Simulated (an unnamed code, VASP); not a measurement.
**One calculation of Ir, two programs**

The input INCAR:

```
PREC = Accurate
ENCUT = 520
EDIFF = 1E-7
ISMEAR = 0
SIGMA = 0.15
LREAL = False
LASPH = True
NELM = 80
ALGO = Fast
ISIF = 2
LWAVE = False
LCHARG = False
NBANDS = 10
```

KPOINTS

```
Automatic mesh
0
Gamma
  22 22 22
```

The input POSCAR:

```
Ir
1.0
    0.0000000000      1.8257302191      2.1306271657
    1.8257302191      0.0000000000      2.1306271657
    1.8257302191      1.8257302191      0.0000000000
Ir
1
Direct
    0.0000000000      0.0000000000      0.0000000000
```

Input for the unnamed code:

```yaml
crystal:
  lattice:
    - [0.0, 1.8257302191, 2.1306271657]
    - [1.8257302191, 0.0, 2.1306271657]
    - [1.8257302191, 1.8257302191, 0.0]
  atoms:
    - { symbol: Ir, position: [0.0, 0.0, 0.0] }
basis:
  ecutwfc: 420
kpoints:
  mp_grid: { grid: [22, 22, 22] }
hamiltonian:
  xc: lda
  pseudopotentials: { kind: paw, paw: { folder: soft_1 } }
scf:
  occupations: { method: gaussian, width: 0.15 }
output:
  forces: true
  stress: true
  eigenvalues: true
```

Alike in both runs: task single point; functional LDA; k mesh 22 × 22 × 22; occupations gaussian, width 0.15 eV; no spin polarisation.

|  | VASP | unnamed code |
| --- | --- | --- |
| version | VASP 6.6.1 | unnamed code |
| potentials or method | VASP PAW LDA potentials, release 64 (Ir), cutoff 520 eV | scalar-relativistic, plane waves, PAW |
| valence electrons in the cell | 9 | 17 |

The unnamed code gave:

| Property | Result |
| --- | --- |
| gap on the k mesh at the Fermi level (eV) | none |
| pressure (GPa) | -3.6 |
| traceless stress, the component that is largest in VASP (GPa) | -35.78 |

Problem. Estimate VASP's values.

Solution. gap on the k mesh at the Fermi level (eV): none; pressure (GPa): -1.3; traceless stress, the component that is largest in VASP (GPa): -35.73.

LDA's correlation is that of Perdew and Zunger in VASP and of Perdew and Wang (1992) in the unnamed code. A gap of «none» marks a metal or a gap that the smearing closes. VASP's potentials hold 9 valence electrons a cell and the unnamed code's 17, so a difference there can come from the potentials and not from the codes.

Spin-orbit coupling is off throughout.

Cost of the runs:

|  | unnamed code | VASP |
| --- | --- | --- |
| wall time | 8.1 s | not given |
| run on | 1 thread | 1 core |
| processor | Intel Xeon Platinum 8223CL (Skylake/Cascade Lake) | Intel Xeon 6975P-C (Granite Rapids) |
| launch command | `dft run input.yaml --threads 1 --pin off --max-ram 2048MiB --backend cpu --events-out ev --progress --plain --runs-dir out` | `mpirun -np 1 vasp_std > vasp.out` |

Each time is that of a single run on a host shared with other jobs, which can slow it. A run may also have computed things that aren't shown. The unnamed code was a development build.
